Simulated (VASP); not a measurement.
MoS2, 3 atoms in the cell. The structure is trigonal, space group R-3m (No. 166). The conventional cell has a = 2.871 Å, b = 2.871 Å, c = 21.294 Å, α = 90.00°, β = 90.00°, γ = 120.00°. Mo (site symmetry -3m) has 6 S at 2.53 Å and 6 Mo at 2.87 Å within 3.3 Å. S (site symmetry 3m) has 3 Mo at 2.53 Å and 6 S at 2.87 Å within 3.3 Å.  This cell differs from its parent crystal: ratio of the length along z to the lengths across it x 1.3, volume and fractional coordinates fixed.

```yaml
Program: VASP 6.6.1
Task: single point
Functional: PBE
Dispersion: D3(BJ)
Potentials_or_basis: VASP PAW PBE potentials, release 64 (Mo_sv, S)
Cutoff: 520 eV
k_mesh: 18 × 18 × 18
Occupations: gaussian, width 0.15 eV
Spin: no spin polarisation
Dipole_correction: no
Further_INCAR_settings: ALGO = Normal; EDIFF = 1e-06; NBANDS = 20
```

Potentials or basis: VASP PAW PBE potentials, release 64 (Mo_sv, S).

The run is started by

```console
$ cat potpaw_PBE.64/Mo_sv/POTCAR potpaw_PBE.64/S/POTCAR > POTCAR
$ mpirun -np 1 vasp_std > vasp.out
```

Hardware: 1 thread of Intel(R) Xeon(R) 6975P-C (Granite Rapids), with other jobs on the host.

Task: How long does it take, and how much memory?

Result: It took 24 min on 1 thread of Intel(R) Xeon(R) 6975P-C (Granite Rapids) (shared host), peak memory 0.77 GiB. Counts: scf iterations 15, k points 580.
